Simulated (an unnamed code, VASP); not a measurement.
## SiW3 in VASP and in the unnamed code

The input INCAR:

```
ALGO = Fast
EDIFF = 1E-6
ENCUT = 520
GGA = PE
ISIF = 2
ISMEAR = 0
LASPH = T
LCHARG = F
LREAL = F
LWAVE = F
NBANDS = 31
NELM = 100
PREC = Accurate
SIGMA = 0.15
```

Contents of KPOINTS:

```
k-points
0
Gamma
  14 14 14
```

The input POSCAR:

```
SiW3
1.0
   -2.6037661906      2.5777285287      2.5777285287
    2.6037661906     -2.6298038525      2.6298038525
    2.6037661906      2.6298038525     -2.6298038525
Si W
1 3
Direct
    0.0000000000      0.0000000000      0.0000000000
    0.5000000000      0.5000000000      0.0000000000
    0.5000000000      0.0000000000      0.5000000000
    0.0000000000      0.5000000000      0.5000000000
```

Input for the unnamed code:

```yaml
crystal:
  lattice:
    - [-2.6037661906, 2.5777285287, 2.5777285287]
    - [2.6037661906, -2.6298038525, 2.6298038525]
    - [2.6037661906, 2.6298038525, -2.6298038525]
  atoms:
    - { symbol: Si, position: [0.0, 0.0, 0.0] }
    - { symbol: W, position: [0.5, 0.5, 0.0] }
    - { symbol: W, position: [0.5, 0.0, 0.5] }
    - { symbol: W, position: [0.0, 0.5, 0.5] }
basis:
  ecutwfc: 420
kpoints:
  mp_grid: { grid: [14, 14, 14] }
hamiltonian:
  xc: pbe
scf:
  occupations: { method: gaussian, width: 0.15 }
output:
  forces: true
  stress: true
  eigenvalues: true
```

Change from the starting cell: strain -0.0200 x Voigt [0, 0, 0, 1, 0, 0], atoms carried along.

Alike in both runs: task single point; functional PBE; k mesh 14 × 14 × 14; occupations gaussian, width 0.15 eV; no spin polarisation.

```csv
,VASP,unnamed code
version,VASP 6.6.1,unnamed code
potentials or method,"VASP PAW PBE potentials, release 64 (Si, W_sv)","scalar-relativistic, plane waves, PAW"
plane-wave cutoff (eV),520,420
valence electrons in the cell,46,46
```

The unnamed code gave:

| Property | Result |
| --- | --- |
| gap on the k mesh at the Fermi level (eV) | none |
| pressure (GPa) | 0.0 |
| traceless stress, the component that is largest in VASP (GPa) | -1.86 |

Question: Estimate VASP's values.

Answer: gap on the k mesh at the Fermi level (eV): none; pressure (GPa): 0.3; traceless stress, the component that is largest in VASP (GPa): -1.85.

A gap of «none» marks a metal or a gap that the smearing closes.

Neither program's run includes spin-orbit coupling.

Cost of the runs:

|  | VASP | unnamed code |
| --- | --- | --- |
| wall time | not given | 32 s |
| run on | 1 core | 1 thread |
| processor | Intel Xeon 6975P-C (Granite Rapids) | Intel Xeon Platinum 8259CL (Skylake/Cascade Lake) |
| launch command | `mpirun -np 1 vasp_std > vasp.out` | `dft run input.yaml --threads 1 --pin off --max-ram 2560MiB --backend cpu --events-out ev --progress --plain --runs-dir out` |

Each time is that of a single run on a host shared with other jobs, which can slow it. A run may also have computed things that aren't shown. The unnamed code was a development build.
